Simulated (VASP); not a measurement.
# NiO2 (P-3m1) in VASP: relaxation of cell and atoms with LDA

Aim: the relaxation of cell and atoms of NiO2 with LDA.

Everything below comes from runs of VASP 6.6.1. Logs are shortened: lines on timing, memory, paths and dates and some standing lists are left out, and cuts for length are marked.

## Step 1: The cell of the first run

Symmetry: P-3m1, No. 164, trigonal system. Conventional cell: a = 2.762 Å, b = 2.762 Å, c = 4.204 Å, α = 90.00°, β = 90.00°, γ = 120.00°. Within 2.4 Å of Ni (site symmetry -3m) lie 6 O at 1.84 Å. O (site symmetry 3m) has 3 Ni at 1.84 Å and 3 O at 2.43 Å within 2.5 Å.

## Step 2: Relaxation of cell and atoms, LDA

Contents of INCAR:

```
SYSTEM = NiO2
PREC = Accurate
ENCUT = 1340
EDIFF = 1E-7
ISMEAR = 0
SIGMA = 0.02
LREAL = .False.
LASPH = .True.
NELM = 120
ALGO = Normal
ISIF = 3
LWAVE = .False.
LCHARG = .False.
GGA = CA
IBRION = 2
NSW = 100
EDIFFG = -0.005
GGA_COMPAT = .False.
NELMIN = 4
```

Contents of KPOINTS:

```
Automatic mesh
0
Gamma
  12 12 6
  0 0 0
```

Contents of POSCAR:

```
NiO2
1.0
    2.7624727324      0.0000000000      0.0000000000
   -1.3812363662      2.3923715635      0.0000000000
    0.0000000000      0.0000000000      4.2044747070
Ni O
1 2
Direct
    0.0000000000      0.0000000000      0.5000000000
    0.6666666667      0.3333333333      0.7187630451
    0.3333333333      0.6666666667      0.2812369549
```

Potentials or basis: VASP PAW LDA potentials, release 64 (Ni_sv_GW, O_h).

Started as:

```console
> cat potpaw_LDA.64/Ni_sv_GW/POTCAR potpaw_LDA.64/O_h/POTCAR > POTCAR
> mpirun -np 1 vasp_std > vasp.out
```

OUTCAR:

```text
SYSTEM = NiO2
   PREC = Accurate
   ENCUT = 1340
   EDIFF = 1E-7
   ISMEAR = 0
   LREAL = .False.
   LASPH = .True.
   NELM = 120
   ISIF = 3
   GGA = CA
   IBRION = 2
   NSW = 100
   EDIFFG = -0.005
   NELMIN = 4

 ion  position               nearest neighbor table
   1  0.000  0.000  0.500-   2 1.84   3 1.84   3 1.84   2 1.84   2 1.84   3 1.84
   2  0.667  0.333  0.719-   1 1.84   1 1.84   1 1.84
   3  0.333  0.667  0.281-   1 1.84   1 1.84   1 1.84

  LATTYP: Found a hexagonal cell.
 ALAT       =     2.7624727324
 C/A-ratio  =     1.5219968174

  Lattice vectors:

 A1 = (   2.7624727324,   0.0000000000,   0.0000000000)
 A2 = (  -1.3812363662,   2.3923715635,   0.0000000000)
 A3 = (   0.0000000000,   0.0000000000,   4.2044747070)

Analysis of symmetry for initial positions (statically):
=====================================================================
 Subroutine PRICEL returns:
 Original cell was already a primitive cell.

 Routine SETGRP: Setting up the symmetry group for a
 hexagonal supercell.

 Subroutine GETGRP returns: Found 12 space group operations
 (whereof 12 operations were pure point group operations)
 out of a pool of 24 trial point group operations.

The static configuration has the point symmetry D_3d.

Analysis of symmetry for dynamics (positions and initial velocities):
=====================================================================
 Subroutine PRICEL returns:
 Original cell was already a primitive cell.

 Routine SETGRP: Setting up the symmetry group for a
 hexagonal supercell.

 Subroutine GETGRP returns: Found 12 space group operations
 (whereof 12 operations were pure point group operations)
 out of a pool of 24 trial point group operations.

The dynamic configuration has the point symmetry D_3d.

 Subroutine INISYM returns: Found 12 space group operations
 (whereof 12 operations are pure point group operations),
 and found     1 'primitive' translations

----------------------------------------------------------------------------------------

                                     Primitive cell

  volume of cell :      27.7868

  direct lattice vectors                    reciprocal lattice vectors
     2.762472732  0.000000000  0.000000000     0.361994523  0.208997635  0.000000000
    -1.381236366  2.392371563  0.000000000     0.000000000  0.417995271  0.000000000
     0.000000000  0.000000000  4.204474707     0.000000000  0.000000000  0.237841840

  length of vectors
     2.762472732  2.762472732  4.204474707     0.417995271  0.417995271  0.237841840

  position of ions in fractional coordinates (direct lattice)
     0.000000000  0.000000000  0.500000000
     0.666666667  0.333333333  0.718763045
     0.333333333  0.666666667  0.281236955

  ion indices of the primitive-cell ions
   primitive index   ion index
                 1           1
                 2           2
                 3           3

----------------------------------------------------------------------------------------

 KPOINTS: Automatic mesh

Automatic generation of k-mesh.
 Grid dimensions read from file:
 generate k-points for:   12   12    6

 Generating k-lattice:

  Cartesian coordinates                     Fractional coordinates (reciprocal lattice)
     0.030166210  0.017416470  0.000000000     0.083333333  0.000000000  0.000000000
     0.000000000  0.034832939  0.000000000     0.000000000  0.083333333  0.000000000
     0.000000000  0.000000000  0.039640307     0.000000000  0.000000000  0.166666667

  Length of vectors
     0.034832939  0.034832939  0.039640307

  Shift w.r.t. Gamma in fractional coordinates (k-lattice)
     0.000000000  0.000000000  0.000000000

 Subroutine IBZKPT returns following result:
 ===========================================

 Found    100 irreducible k-points:

 Following reciprocal coordinates:
            Coordinates               Weight
  0.000000  0.000000  0.000000      1.000000
  0.083333  0.000000  0.000000      6.000000
  0.166667  0.000000  0.000000      6.000000
  0.250000  0.000000  0.000000      6.000000
  0.333333  0.000000  0.000000      6.000000
  0.416667  0.000000  0.000000      6.000000
[... 16 lines left out ...]
  0.166667  0.000000  0.166667      6.000000
  0.000000  0.166667  0.166667      6.000000
 [... further k-points ...]
   k-points           NKPTS =    100   k-points in BZ     NKDIM =    100   number of bands    NBANDS=     19
   number of dos      NEDOS =    301   number of ions     NIONS =      3
   total plane-waves  NPLWV =  64800
   dimension x,y,z NGX =    36 NGY =   36 NGZ =   50
   dimension x,y,z NGXF=    72 NGYF=   72 NGZF=  100
   ions per type =               1   2
   NGX,Y,Z   is equivalent  to a cutoff of  21.66, 21.66, 19.77 a.u.
   NGXF,Y,Z  is equivalent  to a cutoff of  43.33, 43.33, 39.54 a.u.
 SYSTEM =  NiO2
   PREC   = accura    normal or accurate (medium, high low for compatibility)
   ISTART =      0    job   : 0-new  1-cont  2-samecut
   ICHARG =      2    charge: 1-file 2-atom 10-const
   ISPIN  =      1    spin polarized calculation?
   LNONCOLLINEAR =      F non collinear calculations
   LSORBIT =      F    spin-orbit coupling
   LASPH  =      T    aspherical Exc in radial PAW
   ENCUT  = 1340.0 eV  98.49 Ry    9.92 a.u.   8.25  8.25 12.55*2*pi/ulx,y,z
   NELM   =    120;   NELMIN=  4; NELMDL= -5     # of ELM steps
   EDIFF  = 0.1E-06   stopping-criterion for ELM
   LREAL  =      F    real-space projection
   EDIFFG = -.5E-02   stopping-criterion for IOM
   NSW    =    100    number of steps for IOM
   IBRION =      2    ionic relax: 0-MD 1-quasi-New 2-CG
   NFREE  =      1    steps in history (QN), initial steepest desc. (CG)
   ISIF   =      3    stress and relaxation
   ISYM   =      2    0-nonsym 1-usesym 2-fastsym
   POTIM  = 0.5000    time-step for ionic-motion
   TEBEG  =    0.0;   TEEND  =   0.0 temperature during run
   PSTRESS=    0.0 pullay stress
   NELECT =      30.0000    total number of electrons
   NUPDOWN=      -1.0000    fix difference up-down
   EMIN   =  10.00;   EMAX   =-10.00  energy-range for DOS
   EFERMI =   0.00;   METHOD = LEGACY
   ISMEAR =     0;   SIGMA  =   0.02  broadening in eV -4-tet -1-fermi 0-gaus
   EFERMI_NEDOS =   21; number of points for ismear=-14 and -15
   IALGO  =     38    algorithm
   IMIX   =      4    mixing-type and parameters
     AMIX     =   0.40;   BMIX     =  1.00
     AMIX_MAG =   1.60;   BMIX_MAG =  1.00
  volume/ion in A,a.u.               =       9.26        62.50
  Fermi-wavevector in a.u.,A,eV,Ry     =   1.679458  3.173715 38.376305  2.820579
  Thomas-Fermi vector in A             =   2.763366
   LORBIT       =      0    0 simple, 1 ext, 2 COOP (PROOUT), +10 PAW based schemes
   GGA     = CA    functional components
   LHFCALC =     F    Hartree Fock is set to
   AEXX    =    0.0000 exact exchange contribution
   IVDW    =     0    specifies the selected vdW correction
   LEPSILON=     F    determine dielectric tensor
   LRPA    =     F    only Hartree local field effects (RPA)
 conjugate gradient relaxation of ions
 non-spin polarized calculation
 Gauss-broadening in eV      SIGMA  =   0.02
  energy-cutoff  :     1340.00
  volume of cell :       27.79
 maximum number of plane-waves:      3118
 NGX is ok and might be reduce to    36
   NGX = 17   NGY = 17   NGZ = 25

--------------------------------------- Ionic step        1  -------------------------------------------

 number of electron      29.9999998 magnetization

 Free energy of the ion-electron system (eV)
  ---------------------------------------------------
  ext. energy  EPLUGINS =         0.00000000
  ---------------------------------------------------
  free energy    TOTEN  =       -21.13596605 eV

  energy without entropy =      -21.13596605  energy(sigma->0) =      -21.13596605

------------------------ aborting loop because EDIFF is reached ----------------------------------------

  FORCE on cell =-STRESS in cart. coord.  units (eV):
  Direction    XX          YY          ZZ          XY          YZ          ZX
  --------------------------------------------------------------------------------------
  -------------------------------------------------------------------------------------
  Total        0.2687021      0.2687021      0.1126060     -0.0000000      0.0000000      0.0000000
  in kB       15.4932788     15.4932788      6.4928242     -0.0000000      0.0000000      0.0000000
  external PRESSURE =      12.4931272 kB  Pullay stress =       0.0000000 kB
[... 92 lines left out ...]
  FREE ENERGIE OF THE ION-ELECTRON SYSTEM (eV)
  ---------------------------------------------------
  free  energy   TOTEN  =       -21.1366226104 eV

  energy  without entropy=      -21.1366226104  energy(sigma->0) =      -21.13662261

[... ionic steps 4 to 11 ...]

--------------------------------------- Ionic step       12  -------------------------------------------

 number of electron      29.9999996 magnetization

------------------------ aborting loop because EDIFF is reached ----------------------------------------

  FORCE on cell =-STRESS in cart. coord.  units (eV):
  Direction    XX          YY          ZZ          XY          YZ          ZX
  --------------------------------------------------------------------------------------
  -------------------------------------------------------------------------------------
  Total       -0.0471799     -0.0471799     -0.0245572      0.0000000      0.0000000      0.0000000
  in kB       -2.7322466     -2.7322466     -1.4221404      0.0000000      0.0000000      0.0000000
  external PRESSURE =      -2.2955445 kB  Pullay stress =       0.0000000 kB
[... 59 lines left out ...]
  energy  without entropy=      -21.1370211206  energy(sigma->0) =      -21.13702112

--------------------------------------- Ionic step       14  -------------------------------------------

 number of electron      29.9999996 magnetization

 Free energy of the ion-electron system (eV)
  ---------------------------------------------------
  ext. energy  EPLUGINS =         0.00000000
  ---------------------------------------------------
  free energy    TOTEN  =       -21.13704020 eV

  energy without entropy =      -21.13704020  energy(sigma->0) =      -21.13704020

 E-fermi :   4.3582     XC(G=0): -12.5485

 val. band max:        4.0556282794   @ k =   0.0833   0.0833   0.5000
 cond. band min:       4.7977740797   @ k =   0.3333   0.0000   0.3333
 fundamental gap:      0.7421458003
 Fermi energy:         4.3582307870

 k-point     1 :       0.0000    0.0000    0.0000
  band No.  band energies     occupation
      1     -99.3537      2.00000
      2     -60.4030      2.00000
      3     -60.4030      2.00000
      4     -60.1125      2.00000
      5     -16.0512      2.00000
      6     -12.9962      2.00000
[... 11 lines left out ...]
     18      12.0700      0.00000
     19      14.8940      0.00000
[... 489 lines left out ...]
      3     -60.4067      2.00000
      4     -60.1103      2.00000
      5     -15.5933      2.00000
      6     -13.1743      2.00000
[... 11 lines left out ...]
     18      13.5066      0.00000
     19      16.2084      0.00000

 [... further k-points ...]

------------------------ aborting loop because EDIFF is reached ----------------------------------------

  FORCE on cell =-STRESS in cart. coord.  units (eV):
  Direction    XX          YY          ZZ          XY          YZ          ZX
  --------------------------------------------------------------------------------------
  -------------------------------------------------------------------------------------
  Total       -0.0000913     -0.0000913     -0.0000672      0.0000000      0.0000000      0.0000000
  in kB       -0.0052949     -0.0052949     -0.0038997      0.0000000      0.0000000      0.0000000
  external PRESSURE =      -0.0048298 kB  Pullay stress =       0.0000000 kB
[... 18 lines left out ...]
  FREE ENERGIE OF THE ION-ELECTRON SYSTEM (eV)
  ---------------------------------------------------
  free  energy   TOTEN  =       -21.1370402020 eV

  energy  without entropy=      -21.1370402020  energy(sigma->0) =      -21.13704020

 reached required accuracy - stopping structural energy minimisation
```

Run time: 16 min. Hardware: 1 thread of Intel Xeon 6975P-C (Granite Rapids), shared host; peak memory 0.41 GiB.

Results:

- Free energy: -21.1370 eV
- Relaxed volume: 9.21 Å³/atom
- Relaxed cell: a = 2.769 Å, b = 2.769 Å, c = 4.161 Å, α = 90.00°, β = 90.00°, γ = 120.00°
- Space group after relaxing (to 0.1 Å): P-3m1 (No. 164)
- Energy gained by relaxing: 0.4 meV/atom
- Ionic steps: 14
- Pressure after relaxing: 0.0 GPa
- Band gap on the k mesh: 0.74 eV (least direct gap 0.98 eV)

The path:
```tsv
step	energy change (eV)	largest force (eV/Å)	pressure (GPa)	volume (Å³)
1	0.0000	0.0976	1.25	27.79
2	0.0010	0.1399	-2.25	28.08
3	-0.0007	0.0040	-0.11	27.90
4	-0.0007	0.0056	-0.10	27.90
5	-0.0007	0.0091	-0.12	27.88
6	-0.0008	0.0230	-0.10	27.84
7	-0.0008	0.0495	-0.12	27.75
8	-0.0009	0.0326	-0.08	27.81
9	-0.0009	0.0267	-0.13	27.79
10	-0.0010	0.0105	-0.16	27.74
11	-0.0010	0.0222	-0.31	27.63
12	-0.0011	0.0110	-0.23	27.67
13	-0.0011	0.0115	0.24	27.59
14	-0.0011	0.0018	0.00	27.62
```

Final structure:
```
CELL_PARAMETERS angstrom
2.76871 0.00000 0.00000
-1.38436 2.39777 0.00000
0.00000 0.00000 4.16107
ATOMIC_POSITIONS crystal
Ni 0.00000 0.00000 0.50000
O 0.66667 0.33333 0.72136
O 0.33333 0.66667 0.27864
```

Levels at points of the mesh, in eV from the valence-band top:
```tsv
k point	band 11	band 12	band 13	band 14	band 15	band 16	band 17	band 18	band 19
(0.00, 0.00, 0.00)	-2.42	-1.36	-1.36	-0.62	-0.59	2.08	2.08	8.01	10.84
(0.50, 0.00, 0.00)	-3.32	-2.80	-1.99	-1.90	-1.18	1.41	2.12	12.60	13.14
(0.00, 0.00, 0.50)	-2.43	-2.43	-1.48	-1.48	-0.10	2.20	2.20	10.21	10.37
(0.50, 0.00, 0.50)	-3.08	-2.00	-1.94	-1.58	-1.33	1.46	1.91	11.41	13.13
```

Caveat: the run has no spin polarisation. Spin polarisation is off, so any magnetic state and its effect on volume and gap are missing.
